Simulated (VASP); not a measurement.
Set up this calculation in VASP 6.6.1, as the native input.

- Task: single point
- Functional: PBE
- Potentials or basis: VASP PAW PBE potentials, release 64 (Cs_sv, Cl)
- Cutoff: 500 eV
- k mesh: 1 × 1 × 1
- Occupations: gaussian, width 0.1 eV
- Spin: collinear spin, ferromagnetic start
- Starting moments: [0.58, 2.2] μB
- Fixed moment: 4 μB
- Dipole correction: no
- Further INCAR settings: ALGO = Normal; EDIFF = 1e-06; NBANDS = 19

The structure of CsCl lies in POSCAR:

```
CsCl
1.0
    0.0000000000      3.5065508129      3.5065508129
    3.5065508129      0.0000000000      3.5065508129
    3.5065508129      3.5065508129      0.0000000000
Cs Cl
1 1
Direct
    0.0000000000      0.0000000000      0.0000000000
    0.5000000000      0.5000000000      0.5000000000
```

The input as run:

INCAR

```
SYSTEM = CsCl
PREC = Accurate
ENCUT = 500
EDIFF = 1E-6
ISMEAR = 0
SIGMA = 0.1
LREAL = .False.
LASPH = .True.
NELM = 200
ALGO = Normal
ISIF = 2
LWAVE = .False.
LCHARG = .False.
ISPIN = 2
MAGMOM = 0.58 2.2
LORBIT = 11
NUPDOWN = 4.0
GGA = PE
NBANDS = 19
GGA_COMPAT = .False.
```

KPOINTS

```
regular mesh
0
Gamma
  1 1 1
  0 0 0
```

Potentials or basis: VASP PAW PBE potentials, release 64 (Cs_sv, Cl).

Launch:

```console
$ cat potpaw_PBE.64/Cs_sv/POTCAR potpaw_PBE.64/Cl/POTCAR > POTCAR
$ mpirun -np 1 vasp_gam > vasp.out
```

It gave:

| Property | Result |
| --- | --- |
| Pressure | 7.9 GPa |
| Net moment | 4.00 μB per cell |
| Site moments | Cs +0.40; Cl +1.38 μB |
| Valence electrons inside the program's atomic spheres | Cs 6.56; Cl 4.61 |

Caveat: the k points lie up to 1.55 Å⁻¹ apart; the moment is held away from its start; the total moment is fixed, so each spin has its own Fermi level.

Wall time 8.7 s on 1 thread of Intel(R) Xeon(R) 6975P-C (Granite Rapids), on a shared host, peak memory 0.22 GiB.
